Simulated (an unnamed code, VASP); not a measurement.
## BN: VASP beside the unnamed code

```xyz
4
Lattice="2.5225 0.0000 0.0000 -1.2612 2.1845 0.0000 0.0000 0.0000 4.1752" Properties=species:S:1:pos:R:3 pbc="T T T"
B     1.2612    0.7282    4.1739
B     0.0000    1.4564    2.0863
N     1.2612    0.7282    2.6108
N     0.0000    1.4564    0.5232
```

Alike in both runs: functional LDA; k mesh 9 × 9 × 6; occupations gaussian, width 0.1 eV; no spin polarisation.

The unnamed code relaxed the structure, and its values are those at the end. VASP's run is a single point on that final structure, the one shown.

|  | VASP | unnamed code |
| --- | --- | --- |
| version | VASP 6.6.1 | unnamed code |
| potentials or method | VASP PAW LDA potentials, release 64 (B_h, N_h) | scalar-relativistic, plane waves, PAW |
| plane-wave cutoff (eV) | 1330 | 420 |
| valence electrons in the cell | 16 | 16 |

```csv
,VASP,unnamed code,unnamed code less VASP
gap on the k mesh at the Fermi level (eV),4.91,4.92,+0.016
least direct gap on the mesh (eV),8.28,8.29,+0.002
pressure (GPa),0.9,0.0,-0.88
```

The unnamed code warns that its potentials were made for another functional, while VASP's fit it. LDA's correlation is that of Perdew and Zunger in VASP and of Perdew and Wang (1992) in the unnamed code.

Run times:

- unnamed code: 4.9 s of wall time on 2 threads of an Intel Xeon Platinum 8259CL (Skylake/Cascade Lake), started by `dft run input.yaml --threads 2 --pin off --max-ram 5120MiB --backend cpu --events-out ev --progress --plain --runs-dir out`.

Each time is that of a single run on a shared host, so it is rough. The unnamed code's time covers its whole relaxation, of 4 steps. The unnamed code was a development build. These times show the scale of the cost.
